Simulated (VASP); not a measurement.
The system is Mg3TiN3.

```
CELL_PARAMETERS angstrom
6.57000 0.00000 0.00000
-3.28500 5.68979 0.00000
0.00000 0.00000 4.90000
ATOMIC_POSITIONS crystal
Mg 0.08000 0.35000 0.75000
Mg 0.65000 0.73000 0.75000
Mg 0.27000 0.92000 0.75000
Mg 0.73000 0.08000 0.25000
Mg 0.35000 0.27000 0.25000
Mg 0.92000 0.65000 0.25000
Ti 0.66667 0.33333 0.75000
Ti 0.33333 0.66667 0.25000
N 0.38600 0.33300 0.75000
N 0.66700 0.05300 0.75000
N 0.94700 0.61400 0.75000
N 0.05300 0.38600 0.25000
N 0.61400 0.66700 0.25000
N 0.33300 0.94700 0.25000
```

```yaml
Program: VASP 6.6.1
Task: relaxation of cell and atoms
Functional: PBE
Potentials_or_basis: VASP PAW PBE potentials, release 64 (Mg, Ti_sv, N)
Cutoff: 800 eV
k_mesh: 2 × 2 × 3
Occupations: gaussian, width 0.15 eV
Spin: collinear spin
Starting_moments: "[0.0, 0.0, 0.0, 0.0, 0.0, 0.0, 1.0, 1.0, 0.0, 0.0, 0.0, 0.0, 0.0, 0.0] μB"
```

At the start: pressure 3.1 GPa; volume 13.08 Å³/atom.

**Question.** Where does the relaxation end?

**Answer.** Over 28 steps the energy falls by 210.0 meV/atom and the volume is 13.59 Å³/atom (+3.9 %); space group P6_3/m (No. 176, to 0.1 Å) before and after; moment 0.67 μB per cell.

Step by step:
```tsv
step	energy change (eV)	largest force (eV/Å)	pressure (GPa)	volume (Å³)
1	0.0000	1.6160	3.13	183.17
2	-0.3820	1.4133	-6.60	189.88
3	-0.4574	1.0155	-4.13	187.87
4	-0.9331	0.9236	-2.44	181.89
5	-1.2653	0.9747	1.25	173.79
6	-1.6062	0.5562	3.42	173.90
7	-1.6570	0.8337	4.98	173.95
8	-1.8466	0.7137	2.89	177.21
9	-2.1340	0.4160	-2.09	187.12
10	-2.1464	0.3980	-2.97	189.28
11	-2.2483	0.4081	-1.90	188.10
12	-2.3458	0.4829	0.59	185.62
13	-2.4394	0.4638	0.42	185.98
14	-2.6687	0.3787	0.13	187.03
15	-2.8277	0.2656	0.47	189.01
16	-2.8355	0.2224	0.28	188.59
17	-2.8660	0.4229	-1.08	190.26
18	-2.8672	0.3596	-0.87	189.99
19	-2.8923	0.2166	-0.19	189.41
20	-2.8993	0.1392	0.40	188.93
21	-2.9079	0.1041	0.25	189.57
22	-2.9118	0.1972	0.07	190.45
23	-2.9176	0.1169	-0.28	191.01
24	-2.9206	0.0948	-0.72	191.75
25	-2.9261	0.0961	-0.28	191.04
26	-2.9284	0.1059	0.29	190.17
27	-2.9325	0.0839	0.33	190.20
28	-2.9400	0.0749	0.47	190.28
```

Final structure:
```cif
data_structure
_symmetry_space_group_name_H-M 'P 1'
_symmetry_Int_Tables_number 1
_cell_length_a 7.1428
_cell_length_b 7.1428
_cell_length_c 4.3067
_cell_angle_alpha 90.000
_cell_angle_beta 90.000
_cell_angle_gamma 120.000
_cell_volume 190.28
loop_
_atom_site_label
_atom_site_type_symbol
_atom_site_fract_x
_atom_site_fract_y
_atom_site_fract_z
_atom_site_occupancy
Mg1 Mg 0.13137 0.32048 0.75000 1
Mg2 Mg 0.67952 0.81088 0.75000 1
Mg3 Mg 0.18912 0.86863 0.75000 1
Mg4 Mg 0.81088 0.13137 0.25000 1
Mg5 Mg 0.32048 0.18912 0.25000 1
Mg6 Mg 0.86863 0.67952 0.25000 1
Ti1 Ti 0.66667 0.33333 0.75000 1
Ti2 Ti 0.33333 0.66667 0.25000 1
N1 N 0.36250 0.21333 0.75000 1
N2 N 0.78667 0.14917 0.75000 1
N3 N 0.85083 0.63750 0.75000 1
N4 N 0.14917 0.36250 0.25000 1
N5 N 0.63750 0.78667 0.25000 1
N6 N 0.21333 0.85083 0.25000 1
```

Caveat: the k points lie up to 0.51 Å⁻¹ apart in the final cell; a moment this small can come from the mesh or the smearing; the relaxation stopped at a loose force limit of 0.08 eV/Å, so its end isn't a converged minimum.

The PBE cell relaxation behind this (14 atoms in its input) took 64 min (wall time) on 4 MPI ranks of Intel Xeon Platinum 8488C (Sapphire Rapids). Command: `mpirun -np 4 vasp_std > vasp.out`. The host was shared with other jobs.
